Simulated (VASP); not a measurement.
Write the native input for VASP 6.6.1 that does the following.

- Task: relaxation of cell and atoms
- Functional: PBE
- Potentials or basis: VASP PAW PBE potentials, release 64 (Sn_d, S)
- Cutoff: 500 eV
- k mesh: 4 × 8 × 6
- Occupations: gaussian, width 0.02 eV
- Spin: no spin polarisation
- Dipole correction: no
- Further INCAR settings: ALGO = Normal; EDIFF = 1e-07; IBRION = 2; EDIFFG = -0.01; NSW = 100; ISIF = 3

The structure of SnS lies in POSCAR:

```
SnS
1.0
   11.3199996900      0.0000000000      0.0000000000
    0.0000000000      4.0500001900      0.0000000000
    0.0000000000      0.0000000000      4.2420001000
Sn S
4 4
Direct
    0.6220000100      0.2500000000      0.5981000000
    0.8779999900      0.7500000000      0.0981000000
    0.1220000100      0.2500000000      0.9019000000
    0.3779999900      0.7500000000      0.4019000000
    0.3507000200      0.2500000000      0.9790000100
    0.1492999800      0.7500000000      0.4790000100
    0.8507000200      0.2500000000      0.5209999900
    0.6492999800      0.7500000000      0.0209999900
```

One way to write it, as run:

INCAR

```
PREC = Accurate
ENCUT = 500
EDIFF = 1E-7
ISMEAR = 0
SIGMA = 0.02
LREAL = F
LASPH = T
NELM = 120
ALGO = Normal
ISIF = 3
LWAVE = F
LCHARG = F
GGA = PE
IBRION = 2
NSW = 100
EDIFFG = -0.01
GGA_COMPAT = F
NELMIN = 4
KPAR = 4
```

KPOINTS

```
regular mesh
0
Gamma
  4 8 6
```

Potentials or basis: VASP PAW PBE potentials, release 64 (Sn_d, S).

The run is started by

```console
$ cat potpaw_PBE.64/Sn_d/POTCAR potpaw_PBE.64/S/POTCAR > POTCAR
$ mpirun -np 4 vasp_std > vasp.out
```

Results of the run:

```yaml
Relaxed_volume: 25.54 Å³/atom
Relaxed_cell: a = 11.416 Å, b = 4.020 Å, c = 4.452 Å, α = 90.00°, β = 90.00°, γ = 90.00°
Space_group_after_relaxing_to_0.1_Å: Pnma (No. 62)
Energy_gained_by_relaxing: 6.8 meV/atom
Ionic_steps: 36
Pressure_after_relaxing: 0.0 GPa
Largest_force_after_relaxing: 0.007 eV/Å
Band_gap_on_the_k_mesh: 1.03 eV (least direct gap 1.32 eV)
```

Caveat: spin-orbit coupling is left out, which moves the levels of the heavy elements.

Wall time 40 min on 4 MPI ranks on Intel(R) Xeon(R) Platinum 8488C (Sapphire Rapids), on a shared host, peak memory 0.54 GiB a rank.
